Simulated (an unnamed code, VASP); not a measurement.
One calculation of Zn2CdSe3, two programs

```
Zn Cd Se
1.0
     4.14747    0.00019   -0.00002
    -2.07357    3.59212   -0.00001
    -0.00021   -0.00019   20.57633
Zn Cd Se
4 2 6
Cartesian
  0.0006 2.3961 20.5288
  -0.0014 2.3907 6.9705
  2.0723 1.1960 10.2403
  2.0744 1.2016 17.2582
  0.0017 2.3936 13.7968
  2.0733 1.1982 3.5096
  -0.0004 2.3957 2.4308
  -0.0013 2.3933 9.4577
  0.0007 2.3986 16.4661
  2.0724 1.1936 6.1787
  2.0752 1.1962 12.7182
  2.0744 1.1989 19.7458
```

Change from the starting cell: cell x1, atoms moved at random (sigma 0.05 Å) and cell strained at random (1.5 %), then relaxed without symmetry.

Alike in both runs: functional PBE; k mesh 6 × 6 × 1; occupations gaussian, width 0.1 eV; no spin polarisation.

The unnamed code relaxed the structure, and its values are those at the end. VASP's run is a single point on that final structure, the one shown.

|  | VASP | unnamed code |
| --- | --- | --- |
| version | VASP 6.6.1 | unnamed code |
| potentials or method | VASP PAW PBE potentials, release 64 (Zn, Cd, Se) | scalar-relativistic, plane waves, PAW |
| plane-wave cutoff (eV) | 500 | 420 |
| valence electrons in the cell | 108 | 184 |

The unnamed code gave:

* gap on the k mesh at the Fermi level (eV): 0.73
* least direct gap on the mesh (eV): 0.73
* pressure (GPa): 0.0
* rms of the force components (eV/Å): 0.001

Task: Estimate VASP's values.

Result: gap on the k mesh at the Fermi level (eV): 0.73; least direct gap on the mesh (eV): 0.73; pressure (GPa): 0.2; rms of the force components (eV/Å): 0.005.

The functional is the same, so the differences come from potentials, cutoffs and numerics. VASP's potentials hold 108 valence electrons a cell and the unnamed code's 184, so a difference there can come from the potentials and not from the codes.

How long it took:

|  | unnamed code | VASP |
| --- | --- | --- |
| wall time | 79 s | not given |
| run on | 4 threads | 1 core |
| processor | Intel Xeon Platinum 8375C (Ice Lake) | Intel Xeon 6975P-C (Granite Rapids) |
| launch command | `dft run input.yaml --threads 4 --pin off --max-ram 8192MiB --backend cpu --events-out ev --progress --plain --runs-dir out` | `mpirun -np 1 vasp_std > vasp.out` |

Each run was timed once on a shared host, so it is rough. The unnamed code's time covers its whole relaxation, of 5 steps. The unnamed code was a development build. These times show the scale of the cost.
